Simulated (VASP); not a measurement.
# Fe (P6/mmm) in VASP: notebook

The runs below take Fe through single point, with RPBE.

Program: VASP 6.6.1. These are calculated values, not measurements. Logs are shortened: lines on timing, memory, paths and dates and some standing lists are left out, and cuts for length are marked.

## Step 1: The cell of the first run

It takes space group P6/mmm (No. 191, hexagonal). Conventional cell: a = 4.036 Å, b = 4.036 Å, c = 2.537 Å, α = 90.00°, β = 90.00°, γ = 120.00°. Fe (site symmetry 6/mmm) has 14 Fe at 2.54 to 2.65 Å within 3.3 Å. Fe (site symmetry -6m2) has 11 Fe at 2.33 to 2.65 Å within 3.1 Å.

## Step 2: Single point, RPBE (volume scaled by 1.12)

The input, INCAR:

```
SYSTEM = Fe
  ALGO = Normal
  EDIFF = 1E-6
  ENCUT = 520
  GGA = RP
  ISIF = 2
  ISMEAR = -1
  LASPH = .True.
  LCHARG = .False.
  LREAL = .False.
  LWAVE = .False.
  NBANDS = 19
  NELM = 60
  PREC = Accurate
  SIGMA = 0.1
```

The input, KPOINTS:

```
k-points
0
Gamma
  11 11 14
  0 0 0
```

The input, POSCAR:

```
Fe
1.0
    4.0361466403      0.0000000000      0.0000000000
   -2.0180733202      3.4954055239      0.0000000000
    0.0000000000      0.0000000000      2.5370007098
Fe
3
Direct
    0.0000000000      0.0000000000      0.0000000000
    0.3333333333      0.6666666667      0.5000000000
    0.6666666667      0.3333333333      0.5000000000
```

Potentials or basis: VASP PAW PBE potentials, release 64 (Fe).

On the command line:

```sh
$ cat potpaw_PBE.64/Fe/POTCAR > POTCAR
$ mpirun -np 1 vasp_std > vasp.out
```

OUTCAR:

```text
SYSTEM = Fe
   EDIFF = 1E-6
   ENCUT = 520
   GGA = RP
   ISIF = 2
   ISMEAR = -1
   LASPH = .True.
   LREAL = .False.
   NELM = 60
   PREC = Accurate

 ion  position               nearest neighbor table
   1  0.000  0.000  0.000-   2 2.65   3 2.65   2 2.65   3 2.65   3 2.65   3 2.65   2 2.65   2 2.65
                             3 2.65   3 2.65   2 2.65   2 2.65
   2  0.333  0.667  0.500-   3 2.33   3 2.33   3 2.33   1 2.65   1 2.65   1 2.65   1 2.65   1 2.65
                             1 2.65
   3  0.667  0.333  0.500-   2 2.33   2 2.33   2 2.33   1 2.65   1 2.65   1 2.65   1 2.65   1 2.65
                             1 2.65

  LATTYP: Found a hexagonal cell.
 ALAT       =     4.0361466403
 C/A-ratio  =     0.6285700040

  Lattice vectors:

 A1 = (   4.0361466403,   0.0000000000,   0.0000000000)
 A2 = (  -2.0180733202,   3.4954055239,   0.0000000000)
 A3 = (   0.0000000000,   0.0000000000,   2.5370007098)

Analysis of symmetry for initial positions (statically):
=====================================================================
 Subroutine PRICEL returns:
 Original cell was already a primitive cell.

 Routine SETGRP: Setting up the symmetry group for a
 hexagonal supercell.

 Subroutine GETGRP returns: Found 24 space group operations
 (whereof 24 operations were pure point group operations)
 out of a pool of 24 trial point group operations.

The static configuration has the point symmetry D_6h.

Analysis of symmetry for dynamics (positions and initial velocities):
=====================================================================
 Subroutine PRICEL returns:
 Original cell was already a primitive cell.

 Routine SETGRP: Setting up the symmetry group for a
 hexagonal supercell.

 Subroutine GETGRP returns: Found 24 space group operations
 (whereof 24 operations were pure point group operations)
 out of a pool of 24 trial point group operations.

The dynamic configuration has the point symmetry D_6h.

 Subroutine INISYM returns: Found 24 space group operations
 (whereof 24 operations are pure point group operations),
 and found     1 'primitive' translations

----------------------------------------------------------------------------------------

                                     Primitive cell

  volume of cell :      35.7919

  direct lattice vectors                    reciprocal lattice vectors
     4.036146640  0.000000000  0.000000000     0.247761067  0.143044919  0.000000000
    -2.018073320  3.495405524  0.000000000     0.000000000  0.286089838  0.000000000
     0.000000000  0.000000000  2.537000710     0.000000000  0.000000000  0.394166228

  length of vectors
     4.036146640  4.036146640  2.537000710     0.286089838  0.286089838  0.394166228

  position of ions in fractional coordinates (direct lattice)
     0.000000000  0.000000000  0.000000000
     0.333333333  0.666666667  0.500000000
     0.666666667  0.333333333  0.500000000

  ion indices of the primitive-cell ions
   primitive index   ion index
                 1           1
                 2           2
                 3           3

----------------------------------------------------------------------------------------

 KPOINTS: k-points

Automatic generation of k-mesh.
 Grid dimensions read from file:
 generate k-points for:   11   11   14

 Generating k-lattice:

  Cartesian coordinates                     Fractional coordinates (reciprocal lattice)
     0.022523733  0.013004084  0.000000000     0.090909091  0.000000000  0.000000000
     0.000000000  0.026008167  0.000000000     0.000000000  0.090909091  0.000000000
     0.000000000  0.000000000  0.028154731     0.000000000  0.000000000  0.071428571

  Length of vectors
     0.026008167  0.026008167  0.028154731

  Shift w.r.t. Gamma in fractional coordinates (k-lattice)
     0.000000000  0.000000000  0.000000000

 Subroutine IBZKPT returns following result:
 ===========================================

 Found    128 irreducible k-points:

 Following reciprocal coordinates:
            Coordinates               Weight
  0.000000  0.000000  0.000000      1.000000
  0.090909 -0.000000  0.000000      6.000000
  0.181818  0.000000  0.000000      6.000000
  0.272727 -0.000000  0.000000      6.000000
  0.363636  0.000000  0.000000      6.000000
  0.454545  0.000000  0.000000      6.000000
[... 16 lines left out ...]
  0.090909  0.090909  0.071429     12.000000
  0.181818  0.090909  0.071429     24.000000
 [... further k-points ...]
   k-points           NKPTS =    128   k-points in BZ     NKDIM =    128   number of bands    NBANDS=     19
   number of dos      NEDOS =    301   number of ions     NIONS =      3
   total plane-waves  NPLWV =  18000
   dimension x,y,z NGX =    30 NGY =   30 NGZ =   20
   dimension x,y,z NGXF=    60 NGYF=   60 NGZF=   40
   ions per type =               3
   NGX,Y,Z   is equivalent  to a cutoff of  12.36, 12.36, 13.11 a.u.
   NGXF,Y,Z  is equivalent  to a cutoff of  24.71, 24.71, 26.21 a.u.
 SYSTEM =  Fe
   PREC   = accura    normal or accurate (medium, high low for compatibility)
   ISTART =      0    job   : 0-new  1-cont  2-samecut
   ICHARG =      2    charge: 1-file 2-atom 10-const
   ISPIN  =      1    spin polarized calculation?
   LNONCOLLINEAR =      F non collinear calculations
   LSORBIT =      F    spin-orbit coupling
   LASPH  =      T    aspherical Exc in radial PAW
   ENCUT  =  520.0 eV  38.22 Ry    6.18 a.u.   7.50  7.50  4.72*2*pi/ulx,y,z
   NELM   =     60;   NELMIN=  2; NELMDL= -5     # of ELM steps
   EDIFF  = 0.1E-05   stopping-criterion for ELM
   LREAL  =      F    real-space projection
   EDIFFG = 0.1E-04   stopping-criterion for IOM
   NSW    =      0    number of steps for IOM
   IBRION =     -1    ionic relax: 0-MD 1-quasi-New 2-CG
   NFREE  =      0    steps in history (QN), initial steepest desc. (CG)
   ISIF   =      2    stress and relaxation
   ISYM   =      2    0-nonsym 1-usesym 2-fastsym
   POTIM  = 0.5000    time-step for ionic-motion
   TEBEG  =    0.0;   TEEND  =   0.0 temperature during run
   PSTRESS=    0.0 pullay stress
   NELECT =      24.0000    total number of electrons
   NUPDOWN=      -1.0000    fix difference up-down
   EMIN   =  10.00;   EMAX   =-10.00  energy-range for DOS
   EFERMI =   0.00;   METHOD = LEGACY
   ISMEAR =    -1;   SIGMA  =   0.10  broadening in eV -4-tet -1-fermi 0-gaus
   EFERMI_NEDOS =   21; number of points for ismear=-14 and -15
   IALGO  =     38    algorithm
   IMIX   =      4    mixing-type and parameters
     AMIX     =   0.40;   BMIX     =  1.00
     AMIX_MAG =   1.60;   BMIX_MAG =  1.00
  volume/ion in A,a.u.               =      11.93        80.51
  Fermi-wavevector in a.u.,A,eV,Ry     =   1.432903  2.707795 27.935643  2.053212
  Thomas-Fermi vector in A             =   2.552480
   LORBIT       =      0    0 simple, 1 ext, 2 COOP (PROOUT), +10 PAW based schemes
   GGA     = RP    functional components
   LHFCALC =     F    Hartree Fock is set to
   AEXX    =    0.0000 exact exchange contribution
   IVDW    =     0    specifies the selected vdW correction
   LEPSILON=     F    determine dielectric tensor
   LRPA    =     F    only Hartree local field effects (RPA)
 non-spin polarized calculation
  energy-cutoff  :      520.00
  volume of cell :       35.79
 maximum number of plane-waves:       988
 NGX is ok and might be reduce to    30
   NGX = 15   NGY = 15   NGZ =  9

 number of electron      24.0000011 magnetization

 Free energy of the ion-electron system (eV)
  ---------------------------------------------------
  ext. energy  EPLUGINS =         0.00000000
  ---------------------------------------------------
  free energy    TOTEN  =       -22.05451627 eV

  energy without entropy =      -21.83521816  energy(sigma->0) =      -21.94486722

 E-fermi :   5.4757     XC(G=0): -12.7896

 val. band max:        5.4745888498   @ k =   0.1818   0.0909   0.5000
 cond. band min:       5.4867931710   @ k =   0.1818   0.0909   0.0714
 fundamental gap:      0.0122043212
 Fermi energy:         5.4756542384

 k-point     1 :       0.0000    0.0000    0.0000
  band No.  band energies     occupation
      1      -2.6158      2.00000
      2       1.8861      2.00000
      3       3.1077      2.00000
      4       3.1077      2.00000
      5       3.1565      2.00000
      6       3.1565      2.00000
[... 11 lines left out ...]
     18      12.4873      0.00000
     19      12.4874      0.00000

 k-point     2 :       0.0909   -0.0000    0.0000
  band No.  band energies     occupation
      1      -2.5032      2.00000
      2       1.9032      2.00000
      3       2.7897      2.00000
      4       2.9389      2.00000
      5       3.1894      2.00000
      6       3.4383      2.00000
[... 11 lines left out ...]
     18      11.1475      0.00000
     19      13.2690      0.00000

 k-point     3 :       0.1818    0.0000    0.0000
  band No.  band energies     occupation
      1      -2.1709      2.00000
      2       1.8955      2.00000
      3       2.4369      2.00000
      4       2.8526      2.00000
      5       2.9420      2.00000
      6       3.6778      2.00000
[... 11 lines left out ...]
     18       9.8957      0.00000
     19      13.2588      0.00000

 k-point     4 :       0.2727   -0.0000    0.0000
  band No.  band energies     occupation
      1      -1.6358      2.00000
      2       1.6976      2.00000
      3       2.1761      2.00000
      4       2.7002      2.00000
      5       2.8558      2.00000
      6       3.6100      2.00000
[... 11 lines left out ...]
     18       8.7338      0.00000
     19      13.1633      0.00000

 k-point     5 :       0.3636    0.0000    0.0000
  band No.  band energies     occupation
      1      -0.9297      2.00000
      2       1.3842      2.00000
      3       1.6788      2.00000
      4       2.7804      2.00000
      5       2.9215      2.00000
      6       3.4569      2.00000
[... 11 lines left out ...]
     18       7.6651      0.00000
     19      13.1021      0.00000
[... 334 lines left out ...]
      2       1.4657      2.00000
      3       1.7431      2.00000
      4       2.7966      2.00000
      5       2.9109      2.00000
      6       3.5124      2.00000
[... 11 lines left out ...]
     18       7.9445      0.00000
     19      13.1175      0.00000

 k-point    22 :       0.4545    0.0000    0.0714
  band No.  band energies     occupation
      1      -0.0042      2.00000
      2       0.8436      2.00000
      3       1.4501      2.00000
      4       2.9865      2.00000
      5       3.0309      2.00000
      6       3.2920      2.00000
[... 11 lines left out ...]
     18       7.1642      0.00000
     19      13.0876      0.00000

 k-point    23 :       0.0909    0.0909    0.0714
  band No.  band energies     occupation
      1      -2.1534      2.00000
      2       1.9941      2.00000
      3       2.5785      2.00000
      4       2.6432      2.00000
      5       3.3061      2.00000
      6       3.3609      2.00000
[... 11 lines left out ...]
     18      10.0756      0.00000
     19      14.0893      0.00000

 k-point    24 :       0.1818    0.0909    0.0714
  band No.  band energies     occupation
      1      -1.7239      2.00000
      2       1.8798      2.00000
      3       2.2880      2.00000
      4       2.5804      2.00000
      5       3.1527      2.00000
      6       3.5960      2.00000
[... 11 lines left out ...]
     18       9.0637      0.00000
     19      13.8582      0.00000

 [... further k-points ...]
[... 5 lines left out ...]
  --------------------------------------------------------------------------------------
  -------------------------------------------------------------------------------------
  Total       -5.0886022     -5.0886022     -4.6601125      0.0000000      0.0000000      0.0000000
  in kB     -227.7844048   -227.7844048   -208.6036444      0.0000000      0.0000000      0.0000000
  external PRESSURE =    -221.3908180 kB  Pullay stress =       0.0000000 kB

 VOLUME and BASIS-vectors are now :
 -----------------------------------------------------------------------------
  energy-cutoff  :      520.00
  volume of cell :       35.79
      direct lattice vectors                 reciprocal lattice vectors
     4.036146640  0.000000000  0.000000000     0.247761067  0.143044919  0.000000000
    -2.018073320  3.495405524  0.000000000     0.000000000  0.286089838  0.000000000
     0.000000000  0.000000000  2.537000710     0.000000000  0.000000000  0.394166228

 POSITION                                       TOTAL-FORCE (eV/Angst)
 -----------------------------------------------------------------------------------
      0.00000      0.00000      0.00000        -0.000000      0.000000      0.000000
     -0.00000      2.33027      1.26850         0.000000      0.000000      0.000000
      2.01807      1.16514      1.26850         0.000000     -0.000000      0.000000
 -----------------------------------------------------------------------------------
    total drift:                               -0.000000      0.000000      0.000000

  FREE ENERGIE OF THE ION-ELECTRON SYSTEM (eV)
  ---------------------------------------------------
  free  energy   TOTEN  =       -22.0545162684 eV

  energy  without entropy=      -21.8352181647  energy(sigma->0) =      -21.94486722
```

Wall time 2 min (1 thread of AMD EPYC 7R43 (Zen 3), shared host); peak memory 0.16 GiB.

Results:

```
Free energy            : -22.0545 eV
Pressure               : -22.1 GPa
Band gap on the k mesh : zero (band 12 reaches 6.06 eV, above the bottom of band 13 at 4.86 eV)
```

Caveat: the cell differs from its parent crystal (volume scaled by 1.12); the PAW data sets were made with another functional, which shifts forces and pressure a little; the run has no spin polarisation. Spin polarisation is off, so any magnetic state and its effect on volume and gap are missing.

## Step 3: Single point, RPBE

This run uses another cell than the first one, of 10.65 Å³/atom, 0.893 times its volume.

The input, INCAR:

```
SYSTEM = Fe
PREC = Accurate ; ENCUT = 520
EDIFF = 1E-6 ; ISMEAR = -1
SIGMA = 0.1 ; LREAL = .FALSE.
LASPH = .TRUE. ; NELM = 100
ALGO = Normal ; ISIF = 2
LWAVE = .FALSE. ; LCHARG = .TRUE.
GGA = RP ; LELF = .TRUE.
LVHAR = .TRUE. ; NBANDS = 19
```

The input, KPOINTS:

```
regular mesh
0
G
  12 12 17
  0 0 0
```

The input, POSCAR:

```
Fe
1.0
    3.8865201974      0.0000000000      0.0000000000
   -1.9432600987      3.3658252233      0.0000000000
    0.0000000000      0.0000000000      2.4429500160
Fe
3
Direct
    0.0000000000      0.0000000000      0.0000000000
    0.3333333333      0.6666666667      0.5000000000
    0.6666666667      0.3333333333      0.5000000000
```

Potentials or basis: VASP PAW PBE potentials, release 64 (Fe).

On the command line:

```sh
$ cat potpaw_PBE.64/Fe/POTCAR > POTCAR
$ mpirun -np 1 vasp_std > vasp.out
```

OUTCAR:

```text
SYSTEM = Fe
   PREC = Accurate
   ENCUT = 520
   EDIFF = 1E-6
   ISMEAR = -1
   LREAL = .FALSE.
   LASPH = .TRUE.
   NELM = 100
   ISIF = 2
   GGA = RP

 ion  position               nearest neighbor table
   1  0.000  0.000  0.000-   2 2.55   3 2.55   2 2.55   3 2.55   3 2.55   3 2.55   2 2.55   2 2.55
                             3 2.55   3 2.55   2 2.55   2 2.55
   2  0.333  0.667  0.500-   3 2.24   3 2.24   3 2.24   1 2.55   1 2.55   1 2.55   1 2.55   1 2.55
                             1 2.55
   3  0.667  0.333  0.500-   2 2.24   2 2.24   2 2.24   1 2.55   1 2.55   1 2.55   1 2.55   1 2.55
                             1 2.55

  LATTYP: Found a hexagonal cell.
[... 726 lines left out ...]
  --------------------------------------------------------------------------------------
  -------------------------------------------------------------------------------------
  Total       -0.0742778     -0.0742778     -0.1073440      0.0000000     -0.0000000     -0.0000000
  in kB       -3.7239370     -3.7239370     -5.3817202      0.0000000     -0.0000000     -0.0000000
  external PRESSURE =      -4.2765314 kB  Pullay stress =       0.0000000 kB

 VOLUME and BASIS-vectors are now :
 -----------------------------------------------------------------------------
  energy-cutoff  :      520.00
  volume of cell :       31.96
      direct lattice vectors                 reciprocal lattice vectors
     3.886520197  0.000000000  0.000000000     0.257299576  0.148551980  0.000000000
    -1.943260099  3.365825223  0.000000000     0.000000000  0.297103959  0.000000000
     0.000000000  0.000000000  2.442950016     0.000000000  0.000000000  0.409341163

 POSITION                                       TOTAL-FORCE (eV/Angst)
 -----------------------------------------------------------------------------------
      0.00000      0.00000      0.00000        -0.000000      0.000000      0.000000
     -0.00000      2.24388      1.22148         0.000000      0.000000      0.000000
      1.94326      1.12194      1.22148        -0.000000      0.000000     -0.000000
 -----------------------------------------------------------------------------------
    total drift:                               -0.000000      0.000000      0.000000

  FREE ENERGIE OF THE ION-ELECTRON SYSTEM (eV)
  ---------------------------------------------------
  free  energy   TOTEN  =       -22.3576242587 eV

  energy  without entropy=      -22.1698636586  energy(sigma->0) =      -22.26374396
```

Run time: 2.8 min. Hardware: 1 thread of AMD EPYC 7R43 (Zen 3), shared host; peak memory 0.17 GiB.

Results:

* Free energy: -22.3576 eV
* Pressure: -0.4 GPa
* Band gap on the k mesh: zero (band 12 reaches 7.30 eV, above the bottom of band 13 at 5.92 eV)

Stress tensor (GPa, compression positive):
```
-0.37  0.00  0.00
 0.00 -0.37  0.00
 0.00  0.00 -0.54
```

Caveat: the PAW data sets were made with another functional, which shifts forces and pressure a little; the run has no spin polarisation.

## Step 4: Single point, RPBE, collinear spin, ferromagnetic start

This run uses another cell than the first one, of 12.55 Å³/atom, 1.052 times its volume.

The input, INCAR:

```
  PREC = Accurate
  ENCUT = 520
  EDIFF = 1E-6
  ISMEAR = -1
  SIGMA = 0.05
  LREAL = False
  LASPH = True
  NELM = 150
  ALGO = Normal
  ISIF = 2
  LWAVE = False
  LCHARG = False
  ISPIN = 2
  MAGMOM = 2.5 2.5 2.5
  LORBIT = 11
  LMAXMIX = 4
  GGA = RP
  NBANDS = 23
```

The input, KPOINTS:

```
regular mesh
0
Gamma
  9 9 13
```

The input, POSCAR:

```
Fe
1.0
    4.2371437128      0.0000000000      0.0000000000
   -2.1185718564      3.6694740948      0.0000000000
    0.0000000000      0.0000000000      2.4212764213
Fe
3
Direct
    1.0000000000      0.0000000000      0.0000000000
    0.3333333333      0.6666666667      0.5000000000
    0.6666666667      0.3333333333      0.5000000000
```

On the command line:

```sh
$ cat potpaw_PBE.64/Fe/POTCAR > POTCAR
$ mpirun -np 1 vasp_std > vasp.out
```

Wall time 73 s (1 thread of Intel Xeon 6975P-C (Granite Rapids), shared host); peak memory 0.23 GiB.

It converged, with:

| Item | Value |
| --- | --- |
| Free energy | -22.7714 eV |
| Pressure | -0.1 GPa |
| Net moment | 7.90 μB per cell |
| Site moments | Fe +2.67, +2.63 μB |
| Valence electrons inside the program's atomic spheres | Fe 7.04, 7.12 |

Stress tensor (GPa, compression positive):
```
 0.01  0.00  0.00
 0.00  0.01  0.00
 0.00  0.00 -0.22
```

Levels at points of the mesh, in eV from the Fermi level:
Spin up:
| k point | band 14 | band 15 | band 16 | band 17 | band 18 | band 19 |
| --- | --- | --- | --- | --- | --- | --- |
| (0.00, 0.00, 0.00) | -1.67 | -0.76 | -0.76 | 5.31 | 5.31 | 5.34 |
Spin down:
| k point | band 5 | band 6 | band 7 | band 8 | band 9 | band 10 | band 11 | band 12 |
| --- | --- | --- | --- | --- | --- | --- | --- | --- |
| (0.00, 0.00, 0.00) | -1.57 | -1.57 | -1.44 | -0.79 | 0.27 | 0.27 | 1.40 | 1.40 |

Caveat: the PAW data sets were made with another functional, which shifts forces and pressure a little.

## Step 5: Summary

```csv
spin,cell,k mesh,smearing,gap on the mesh (eV),pressure (GPa)
off,"a = 4.036, b = 4.036, c = 2.537 Å, angles 90.0, 90.0, 120.0°, 3 atoms",11 × 11 × 14,fermi-dirac 0.1 eV,none,-22.1
off,"a = 3.887, b = 3.887, c = 2.443 Å, angles 90.0, 90.0, 120.0°, 3 atoms",12 × 12 × 17,fermi-dirac 0.1 eV,none,-0.4
"collinear, ferromagnetic start","a = 4.237, b = 4.237, c = 2.421 Å, angles 90.0, 90.0, 120.0°, 3 atoms",9 × 9 × 13,fermi-dirac 0.05 eV,none,-0.1
```

Alike in all rows: task single point; level RPBE; potentials or basis VASP PAW PBE potentials, release 64 (Fe); cutoff (eV) 520.

Caveats: the PAW data sets were made with another functional, which shifts forces and pressure a little.

Total energies depend on the potentials used, so only differences within one code and one set of settings carry meaning.
